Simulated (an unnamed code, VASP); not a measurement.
**Two plane-wave programs on SnSe2**

File INCAR:

```
SYSTEM = SnSe2
ALGO     = Normal         ! electronic algorithm
EDIFF    = 1E-6           ! SCF threshold, eV
ENCUT    = 520            ! plane-wave cutoff, eV
ISIF     = 2              ! what is computed and relaxed
ISMEAR   = 0              ! smearing method
LASPH    = .True.         ! aspherical terms in the spheres
LCHARG   = .True.         ! write CHGCAR
LELF     = .True.         ! ELF
LREAL    = .False.        ! projectors in reciprocal space
LVHAR    = .True.       
LWAVE    = .False.        ! write WAVECAR
NBANDS   = 20             ! bands
NELM     = 100            ! most SCF steps
PREC     = Accurate       ! precision mode
SIGMA    = 0.05           ! smearing width, eV
```

The input KPOINTS:

```
k-points
0
Gamma
  9 9 6
  0 0 0
```

The input POSCAR:

```
SnSe2
1.0
    3.8109987816      0.0000000000      0.0000000000
   -1.9054993908      3.4241875746      0.0000000000
    0.0000000000      0.0000000000      6.1370000000
Sn Se
1 2
Direct
    0.0000000000      0.0000000000      0.0000000000
    0.3333333333      0.6666666667      0.2500000000
    0.6666666667      0.3333333333      0.7500000000
```

Input for the unnamed code:

```yaml
crystal:
  lattice:
    - [3.8109987816, 0.0, 0.0]
    - [-1.9054993908, 3.4241875746, 0.0]
    - [0.0, 0.0, 6.137]
  atoms:
    - { symbol: Sn, position: [0.0, 0.0, 0.0] }
    - { symbol: Se, position: [0.3333333333, 0.6666666667, 0.25] }
    - { symbol: Se, position: [0.6666666667, 0.3333333333, 0.75] }
basis:
  ecutwfc: 420
kpoints:
  mp_grid: { grid: [9, 9, 6] }
hamiltonian:
  xc: lda
scf:
  occupations: { method: gaussian, width: 0.05 }
output:
  forces: true
  stress: true
  eigenvalues: true
```

Change from the starting cell: strain +0.0375 x Voigt [0, 1, 0, 0, 0, 0], atoms carried along.

Alike in both runs: task single point; functional LDA; k mesh 9 × 9 × 6; occupations gaussian, width 0.05 eV; no spin polarisation.

|  | VASP | unnamed code |
| --- | --- | --- |
| version | VASP 6.6.1 | unnamed code |
| potentials or method | VASP PAW LDA potentials, release 64 (Sn_d, Se) | scalar-relativistic, plane waves, PAW |
| plane-wave cutoff (eV) | 520 | 420 |
| valence electrons in the cell | 26 | 46 |

|  | VASP | unnamed code | unnamed code less VASP |
| --- | --- | --- | --- |
| gap on the k mesh at the Fermi level (eV) | 0.39 | 0.38 | -0.008 |
| least direct gap on the mesh (eV) | 0.56 | 0.54 | -0.014 |
| pressure (GPa) | -1.7 | -1.9 | -0.15 |
| traceless stress, the component that is largest in VASP (GPa) | -2.08 | -2.07 | +0.006 |
| rms of the force components (eV/Å) | 0.098 | 0.088 | -0.0105 |

LDA's correlation is that of Perdew and Zunger in VASP and of Perdew and Wang (1992) in the unnamed code. Atom by atom the forces differ by 0.011 eV/Å (rms over components). VASP's potentials hold 26 valence electrons a cell and the unnamed code's 46, so a difference there can come from the potentials and not from the codes.
